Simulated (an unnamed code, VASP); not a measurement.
**Ti11CO24: VASP beside the unnamed code**

File POSCAR:

```
Ti11CO24
1.0
    4.5922000000      4.5922000000      0.0000000000
   -4.5922000000      4.5922000000      0.0000000000
    0.0000000000      0.0000000000      8.8722000000
C Ti O
1 11 24
Direct
    0.0000000000      0.0000000000      0.0000000000
    0.0000000000      0.0000000000      0.3262641638
    0.0000000000      0.0000000000      0.6737358362
    0.5000000000      0.5000000000      0.0000000000
    0.5000000000      0.5000000000      0.3321148830
    0.5000000000      0.5000000000      0.6678851170
    0.5000000000      0.0000000000      0.1598918619
    0.5000000000      0.0000000000      0.5000000000
    0.5000000000      0.0000000000      0.8401081381
    0.0000000000      0.5000000000      0.1603566896
    0.0000000000      0.5000000000      0.5000000000
    0.0000000000      0.5000000000      0.8396433104
    0.3102202600      0.0000000000      0.0000000000
    0.2998811655      0.0000000000      0.3342526172
    0.2998811655      0.0000000000      0.6657473828
    0.8028754546      0.5000000000      0.0000000000
    0.8080427006      0.5000000000      0.3270554437
    0.8080427006      0.5000000000      0.6729445563
    0.5000000000      0.3061999111      0.1675148190
    0.5000000000      0.3052617774      0.5000000000
    0.5000000000      0.3061999111      0.8324851810
    0.0000000000      0.8312844513      0.1324751266
    0.0000000000      0.8023283102      0.5000000000
    0.0000000000      0.8312844513      0.8675248734
    0.6897797400      0.0000000000      0.0000000000
    0.7001188345      0.0000000000      0.3342526172
    0.7001188345      0.0000000000      0.6657473828
    0.1971245454      0.5000000000      0.0000000000
    0.1919572994      0.5000000000      0.3270554437
    0.1919572994      0.5000000000      0.6729445563
    0.5000000000      0.6938000889      0.1675148190
    0.5000000000      0.6947382226      0.5000000000
    0.5000000000      0.6938000889      0.8324851810
    0.0000000000      0.1687155487      0.1324751266
    0.0000000000      0.1976716898      0.5000000000
    0.0000000000      0.1687155487      0.8675248734
```

File INCAR.step1:

```
PREC = Accurate
ENCUT = 520
ISMEAR = -1
SIGMA = 0.01
LREAL = Auto
LASPH = True
NELM = 100
NBANDS = 164
GGA = PE
ALGO = Normal
EDIFF = 1E-4
LWAVE = True
LCHARG = False
LUSENCCL = False
```

Contents of INCAR.step2:

```
PREC = Accurate
ENCUT = 520
EDIFF = 1E-8
ISMEAR = -1
SIGMA = 0.01
LREAL = Auto
LASPH = True
NELM = 100
ALGO = Normal
ISIF = 2
LWAVE = False
LCHARG = False
METAGGA = R2SCAN
LMIXTAU = True
LEFG = True
NBANDS = 164
ISTART = 1
LUSENCCL = False
```

Contents of KPOINTS:

```
Automatic mesh
0
Gamma
  3 3 2
```

Input for the unnamed code:

```yaml
crystal:
  lattice:
    - [4.5922, 4.5922, 0.0]
    - [-4.5922, 4.5922, 0.0]
    - [0.0, 0.0, 8.8722]
  atoms:
    - { symbol: C, position: [0.0, 0.0, 0.0] }
    - { symbol: Ti, position: [0.0, 0.0, 0.3262641638] }
    - { symbol: Ti, position: [0.0, 0.0, 0.6737358362] }
    - { symbol: Ti, position: [0.5, 0.5, 0.0] }
    - { symbol: Ti, position: [0.5, 0.5, 0.332114883] }
    - { symbol: Ti, position: [0.5, 0.5, 0.667885117] }
    - { symbol: Ti, position: [0.5, 0.0, 0.1598918619] }
    - { symbol: Ti, position: [0.5, 0.0, 0.5] }
    - { symbol: Ti, position: [0.5, 0.0, 0.8401081381] }
    - { symbol: Ti, position: [0.0, 0.5, 0.1603566896] }
    - { symbol: Ti, position: [0.0, 0.5, 0.5] }
    - { symbol: Ti, position: [0.0, 0.5, 0.8396433104] }
    - { symbol: O, position: [0.31022026, 0.0, 0.0] }
    - { symbol: O, position: [0.2998811655, 0.0, 0.3342526172] }
    - { symbol: O, position: [0.2998811655, 0.0, 0.6657473828] }
    - { symbol: O, position: [0.8028754546, 0.5, 0.0] }
    - { symbol: O, position: [0.8080427006, 0.5, 0.3270554437] }
    - { symbol: O, position: [0.8080427006, 0.5, 0.6729445563] }
    - { symbol: O, position: [0.5, 0.3061999111, 0.167514819] }
    - { symbol: O, position: [0.5, 0.3052617774, 0.5] }
    - { symbol: O, position: [0.5, 0.3061999111, 0.832485181] }
    - { symbol: O, position: [0.0, 0.8312844513, 0.1324751266] }
    - { symbol: O, position: [0.0, 0.8023283102, 0.5] }
    - { symbol: O, position: [0.0, 0.8312844513, 0.8675248734] }
    - { symbol: O, position: [0.68977974, 0.0, 0.0] }
    - { symbol: O, position: [0.7001188345, 0.0, 0.3342526172] }
    - { symbol: O, position: [0.7001188345, 0.0, 0.6657473828] }
    - { symbol: O, position: [0.1971245454, 0.5, 0.0] }
    - { symbol: O, position: [0.1919572994, 0.5, 0.3270554437] }
    - { symbol: O, position: [0.1919572994, 0.5, 0.6729445563] }
    - { symbol: O, position: [0.5, 0.6938000889, 0.167514819] }
    - { symbol: O, position: [0.5, 0.6947382226, 0.5] }
    - { symbol: O, position: [0.5, 0.6938000889, 0.832485181] }
    - { symbol: O, position: [0.0, 0.1687155487, 0.1324751266] }
    - { symbol: O, position: [0.0, 0.1976716898, 0.5] }
    - { symbol: O, position: [0.0, 0.1687155487, 0.8675248734] }
kpoints:
  mp_grid: { grid: [3, 3, 2] }
scf:
  occupations: { method: fermi_dirac, width: 0.01 }
hamiltonian:
  xc: r2scan
  pseudopotentials: { kind: paw }
output:
  forces: true
  stress: true
  populations: true
  efg:
    quadrupole_moments_barn: { Ti: 0.247, O: -0.02558 }
    contact_densities: true
  write_density: true
  write_potential: true
  elf: true
  volumetric_format: npy
```

Alike in both runs: task electric field gradients; functional r2SCAN; k mesh 3 × 3 × 2; occupations fermi-dirac, width 0.01 eV; no spin polarisation.

|  | VASP | unnamed code |
| --- | --- | --- |
| version | VASP 6.6.1 | unnamed code |
| potentials or method | VASP PAW PBE potentials, release 64 (C, Ti_sv, O) | plane-wave PAW, scalar-relativistic |
| plane-wave cutoff (eV) | 520 | 500 |
| valence electrons in the cell | 280 | 280 |

The unnamed code gave:

* gap on the k mesh at the Fermi level (eV): 1.86
* pressure (GPa): -5.8
* traceless stress, the component that is largest in VASP (GPa): -4.22
* rms of the force components (eV/Å): 0.037
* size of Vzz on the site where it differs most (V/Å²): 28.1

Question: What did VASP give for the same quantities?

Answer: gap on the k mesh at the Fermi level (eV): 1.86; pressure (GPa): -4.7; traceless stress, the component that is largest in VASP (GPa): -3.73; rms of the force components (eV/Å): 0.025; size of Vzz on the site where it differs most (V/Å²): 32.7.

VASP's potentials were made for PBE, not for r2SCAN. Atom by atom the forces differ by 0.036 eV/Å (rms over components).

Cost of the runs:

- unnamed code: 119 s of wall time on 1 thread of an Arm Neoverse V2, started by `dft run input.yaml --threads 1 --pin off --max-ram 3072MiB --backend cpu --events-out ev --progress --plain --runs-dir out`.

Each run was timed once on a host shared with other jobs, which can slow it. A time includes anything else that the run computed. The unnamed code was a development build. These times show the scale of the cost.
